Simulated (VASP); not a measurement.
# ZnCd3S4 (P-43m) in VASP: relaxation of cell and atoms with LDA

Aim: the relaxation of cell and atoms of ZnCd3S4 with LDA.

Everything below comes from runs of VASP 6.6.1. Logs are shortened: lines on timing, memory, paths and dates and some standing lists are left out, and cuts for length are marked.

## (1) The cell of the first run

It takes space group P-43m (No. 215, cubic). Conventional cell: a = 5.760 Å, b = 5.760 Å, c = 5.760 Å, α = 90.00°, β = 90.00°, γ = 90.00°. Zn (site symmetry -43m) has 4 S at 2.36 Å within 3.1 Å. Within 3.4 Å of Cd (site symmetry -42m) lie 4 S at 2.54 Å. Within 3.1 Å of S (site symmetry 3m) lie 1 Zn at 2.36 Å and 3 Cd at 2.54 Å.

## (2) Relaxation of cell and atoms, LDA

Contents of INCAR:

```
ALGO = Normal ; EDIFF = 1E-7
EDIFFG = -0.03 ; ENCUT = 500
GGA_COMPAT = False ; IBRION = 2
ISIF = 3 ; ISMEAR = 0
LASPH = True ; LCHARG = False
LREAL = False ; LWAVE = False
NELM = 120 ; NELMIN = 4
NSW = 80 ; PREC = Accurate
SIGMA = 0.01
```

Contents of KPOINTS:

```
k-points
0
Gamma
  3 3 3
```

Contents of POSCAR:

```
ZnCd3S4
1.0
    5.7595460000      0.0000000000      0.0000000000
    0.0000000000      5.7595460000      0.0000000000
    0.0000000000      0.0000000000      5.7595460000
Zn Cd S
1 3 4
Direct
    0.0000000000      0.0000000000      0.0000000000
    0.0000000000      0.5000000000      0.5000000000
    0.5000000000      0.5000000000      0.0000000000
    0.5000000000      0.0000000000      0.5000000000
    0.7636090000      0.7636090000      0.2363910000
    0.7636090000      0.2363910000      0.7636090000
    0.2363910000      0.7636090000      0.7636090000
    0.2363910000      0.2363910000      0.2363910000
```

Potentials or basis: VASP PAW LDA potentials, release 64 (Zn, Cd, S).

Started as:

```
$ cat potpaw_LDA.64/Zn/POTCAR potpaw_LDA.64/Cd/POTCAR potpaw_LDA.64/S/POTCAR > POTCAR
$ mpirun -np 1 vasp_std > vasp.out
```

OUTCAR:

```text
EDIFF = 1E-7
   EDIFFG = -0.03
   ENCUT = 500
   IBRION = 2
   ISIF = 3
   ISMEAR = 0
   LASPH = True
   LREAL = False
   NELM = 120
   NELMIN = 4
   NSW = 80
   PREC = Accurate

 ion  position               nearest neighbor table
   1  0.000  0.000  0.000-   5 2.36   6 2.36   7 2.36   8 2.36
   2  0.000  0.500  0.500-   5 2.54   6 2.54   7 2.54   8 2.54
   3  0.500  0.500  0.000-   5 2.54   6 2.54   7 2.54   8 2.54
   4  0.500  0.000  0.500-   5 2.54   6 2.54   7 2.54   8 2.54
   5  0.764  0.764  0.236-   1 2.36   2 2.54   3 2.54   4 2.54
   6  0.764  0.236  0.764-   1 2.36   2 2.54   3 2.54   4 2.54
   7  0.236  0.764  0.764-   1 2.36   2 2.54   3 2.54   4 2.54
   8  0.236  0.236  0.236-   1 2.36   2 2.54   3 2.54   4 2.54

  LATTYP: Found a simple cubic cell.
 ALAT       =     5.7595460000

  Lattice vectors:

 A1 = (   5.7595460000,   0.0000000000,   0.0000000000)
 A2 = (   0.0000000000,   5.7595460000,   0.0000000000)
 A3 = (   0.0000000000,   0.0000000000,   5.7595460000)

Analysis of symmetry for initial positions (statically):
=====================================================================
 Subroutine PRICEL returns:
 Original cell was already a primitive cell.

 Routine SETGRP: Setting up the symmetry group for a
 simple cubic supercell.

 Subroutine GETGRP returns: Found 24 space group operations
 (whereof 24 operations were pure point group operations)
 out of a pool of 48 trial point group operations.

The static configuration has the point symmetry T_d .

Analysis of symmetry for dynamics (positions and initial velocities):
=====================================================================
 Subroutine PRICEL returns:
 Original cell was already a primitive cell.

 Routine SETGRP: Setting up the symmetry group for a
 simple cubic supercell.

 Subroutine GETGRP returns: Found 24 space group operations
 (whereof 24 operations were pure point group operations)
 out of a pool of 48 trial point group operations.

The dynamic configuration has the point symmetry T_d .

 Subroutine INISYM returns: Found 24 space group operations
 (whereof 24 operations are pure point group operations),
 and found     1 'primitive' translations

----------------------------------------------------------------------------------------

                                     Primitive cell

  volume of cell :     191.0578

  direct lattice vectors                    reciprocal lattice vectors
     5.759546000  0.000000000  0.000000000     0.173624796  0.000000000  0.000000000
     0.000000000  5.759546000  0.000000000     0.000000000  0.173624796  0.000000000
     0.000000000  0.000000000  5.759546000     0.000000000  0.000000000  0.173624796

  length of vectors
     5.759546000  5.759546000  5.759546000     0.173624796  0.173624796  0.173624796

  position of ions in fractional coordinates (direct lattice)
     0.000000000  0.000000000  0.000000000
     0.000000000  0.500000000  0.500000000
     0.500000000  0.500000000  0.000000000
     0.500000000  0.000000000  0.500000000
     0.763609000  0.763609000  0.236391000
     0.763609000  0.236391000  0.763609000
     0.236391000  0.763609000  0.763609000
     0.236391000  0.236391000  0.236391000

  ion indices of the primitive-cell ions
   primitive index   ion index
                 1           1
                 2           2
                 3           3
                 4           4
                 5           5
                 6           6
                 7           7
                 8           8

----------------------------------------------------------------------------------------

 KPOINTS: k-points

Automatic generation of k-mesh.
 Grid dimensions read from file:
 generate k-points for:    3    3    3

 Generating k-lattice:

  Cartesian coordinates                     Fractional coordinates (reciprocal lattice)
     0.057874932  0.000000000  0.000000000     0.333333333  0.000000000  0.000000000
     0.000000000  0.057874932  0.000000000     0.000000000  0.333333333  0.000000000
     0.000000000  0.000000000  0.057874932     0.000000000  0.000000000  0.333333333

  Length of vectors
     0.057874932  0.057874932  0.057874932

  Shift w.r.t. Gamma in fractional coordinates (k-lattice)
     0.000000000  0.000000000  0.000000000

 Subroutine IBZKPT returns following result:
 ===========================================

 Found      4 irreducible k-points:

 Following reciprocal coordinates:
            Coordinates               Weight
  0.000000  0.000000  0.000000      1.000000
  0.333333  0.000000  0.000000      6.000000
  0.333333  0.333333  0.000000     12.000000
  0.333333  0.333333  0.333333      8.000000
   k-points           NKPTS =      4   k-points in BZ     NKDIM =      4   number of bands    NBANDS=     43
   number of dos      NEDOS =    301   number of ions     NIONS =      8
   total plane-waves  NPLWV =  74088
   dimension x,y,z NGX =    42 NGY =   42 NGZ =   42
   dimension x,y,z NGXF=    84 NGYF=   84 NGZF=   84
   ions per type =               1   3   4
   NGX,Y,Z   is equivalent  to a cutoff of  12.12, 12.12, 12.12 a.u.
   NGXF,Y,Z  is equivalent  to a cutoff of  24.25, 24.25, 24.25 a.u.
 SYSTEM =  unknown system
   PREC   = accura    normal or accurate (medium, high low for compatibility)
   ISTART =      0    job   : 0-new  1-cont  2-samecut
   ICHARG =      2    charge: 1-file 2-atom 10-const
   ISPIN  =      1    spin polarized calculation?
   LNONCOLLINEAR =      F non collinear calculations
   LSORBIT =      F    spin-orbit coupling
   LASPH  =      T    aspherical Exc in radial PAW
   ENCUT  =  500.0 eV  36.75 Ry    6.06 a.u.  10.50 10.50 10.50*2*pi/ulx,y,z
   NELM   =    120;   NELMIN=  4; NELMDL= -5     # of ELM steps
   EDIFF  = 0.1E-06   stopping-criterion for ELM
   LREAL  =      F    real-space projection
   EDIFFG = -.3E-01   stopping-criterion for IOM
   NSW    =     80    number of steps for IOM
   IBRION =      2    ionic relax: 0-MD 1-quasi-New 2-CG
   NFREE  =      1    steps in history (QN), initial steepest desc. (CG)
   ISIF   =      3    stress and relaxation
   ISYM   =      2    0-nonsym 1-usesym 2-fastsym
   POTIM  = 0.5000    time-step for ionic-motion
   TEBEG  =    0.0;   TEEND  =   0.0 temperature during run
   PSTRESS=    0.0 pullay stress
   NELECT =      72.0000    total number of electrons
   NUPDOWN=      -1.0000    fix difference up-down
   EMIN   =  10.00;   EMAX   =-10.00  energy-range for DOS
   EFERMI =   0.00;   METHOD = LEGACY
   ISMEAR =     0;   SIGMA  =   0.01  broadening in eV -4-tet -1-fermi 0-gaus
   EFERMI_NEDOS =   21; number of points for ismear=-14 and -15
   IALGO  =     38    algorithm
   IMIX   =      4    mixing-type and parameters
     AMIX     =   0.40;   BMIX     =  1.00
     AMIX_MAG =   1.60;   BMIX_MAG =  1.00
  volume/ion in A,a.u.               =      23.88       161.17
  Fermi-wavevector in a.u.,A,eV,Ry     =   1.182490  2.234582 19.024784  1.398282
  Thomas-Fermi vector in A             =   2.318743
   LORBIT       =      0    0 simple, 1 ext, 2 COOP (PROOUT), +10 PAW based schemes
   GGA     = CA    functional components
   LHFCALC =     F    Hartree Fock is set to
   AEXX    =    0.0000 exact exchange contribution
   IVDW    =     0    specifies the selected vdW correction
   LEPSILON=     F    determine dielectric tensor
   LRPA    =     F    only Hartree local field effects (RPA)
 conjugate gradient relaxation of ions
 non-spin polarized calculation
 Gauss-broadening in eV      SIGMA  =   0.01
  energy-cutoff  :      500.00
  volume of cell :      191.06
 maximum number of plane-waves:      4945
 NGX is ok and might be reduce to    42

--------------------------------------- Ionic step        1  -------------------------------------------

 number of electron      71.9999942 magnetization

 Free energy of the ion-electron system (eV)
  ---------------------------------------------------
  ext. energy  EPLUGINS =         0.00000000
  ---------------------------------------------------
  free energy    TOTEN  =       -30.21077111 eV

  energy without entropy =      -30.21077111  energy(sigma->0) =      -30.21077111

------------------------ aborting loop because EDIFF is reached ----------------------------------------

  FORCE on cell =-STRESS in cart. coord.  units (eV):
  Direction    XX          YY          ZZ          XY          YZ          ZX
  --------------------------------------------------------------------------------------
  -------------------------------------------------------------------------------------
  Total       -4.2905727     -4.2905727     -4.2905727     -0.0000000     -0.0000000      0.0000000
  in kB      -35.9799945    -35.9799945    -35.9799945     -0.0000000     -0.0000000      0.0000000
  external PRESSURE =     -35.9799945 kB  Pullay stress =       0.0000000 kB
[... 69 lines left out ...]
  energy  without entropy=      -30.3154399809  energy(sigma->0) =      -30.31543998

--------------------------------------- Ionic step        3  -------------------------------------------

 number of electron      71.9999995 magnetization

 Free energy of the ion-electron system (eV)
  ---------------------------------------------------
  ext. energy  EPLUGINS =         0.00000000
  ---------------------------------------------------
  free energy    TOTEN  =       -30.33541136 eV

  energy without entropy =      -30.33541136  energy(sigma->0) =      -30.33541136

 E-fermi :   1.7340     XC(G=0):  -9.8815

 val. band max:        1.6584295561   @ k =   0.0000   0.0000   0.0000
 cond. band min:       2.8369907617   @ k =   0.0000   0.0000   0.0000
 fundamental gap:      1.1785612056
 Fermi energy:         1.7339943024

 k-point     1 :       0.0000    0.0000    0.0000
  band No.  band energies     occupation
      1     -11.1190      2.00000
      2     -10.2915      2.00000
      3     -10.2915      2.00000
      4     -10.2915      2.00000
      5      -6.1875      2.00000
      6      -6.1875      2.00000
[... 208 lines left out ...]
  FREE ENERGIE OF THE ION-ELECTRON SYSTEM (eV)
  ---------------------------------------------------
  free  energy   TOTEN  =       -30.3354113620 eV

  energy  without entropy=      -30.3354113620  energy(sigma->0) =      -30.33541136

 reached required accuracy - stopping structural energy minimisation
```

It took 44 s on 1 thread of Intel Xeon 8481C, shared host; peak memory 0.23 GiB.

What came out:

```
Free energy                           : -30.3354 eV
Relaxed volume                        : 22.57 Å³/atom
Relaxed cell                          : a = 5.652 Å, b = 5.652 Å, c = 5.652 Å, α = 90.00°, β = 90.00°, γ = 90.00°
Space group after relaxing (to 0.1 Å) : P-43m (No. 215)
Energy gained by relaxing             : 15.6 meV/atom
Ionic steps                           : 3
Pressure after relaxing               : 0.0 GPa
Largest force after relaxing          : 0.006 eV/Å
Band gap on the k mesh                : 1.18 eV
```

Forces on the atoms (eV/Å):
```
Zn   0.000  0.000  0.000
Cd   0.000  0.000  0.000
Cd   0.000  0.000  0.000
Cd   0.000  0.000  0.000
S    0.004  0.004 -0.004
S    0.004 -0.004  0.004
S   -0.004  0.004  0.004
S   -0.004 -0.004 -0.004
```

The path:
```tsv
step	energy change (eV)	largest force (eV/Å)	pressure (GPa)	volume (Å³)
1	0.0000	0.0391	-3.60	191.06
2	-0.1047	0.0274	1.66	176.61
3	-0.1246	0.0064	0.00	180.52
```

Final structure:
```xyz
8
Lattice="5.6517 0.0000 0.0000 0.0000 5.6517 0.0000 0.0000 0.0000 5.6517" Properties=species:S:1:pos:R:3 pbc="T T T"
Zn    0.0000    0.0000    0.0000
Cd    0.0000    2.8258    2.8258
Cd    2.8258    2.8258    0.0000
Cd    2.8258    0.0000    2.8258
S     4.3149    4.3149    1.3368
S     4.3149    1.3368    4.3149
S     1.3368    4.3149    4.3149
S     1.3368    1.3368    1.3368
```
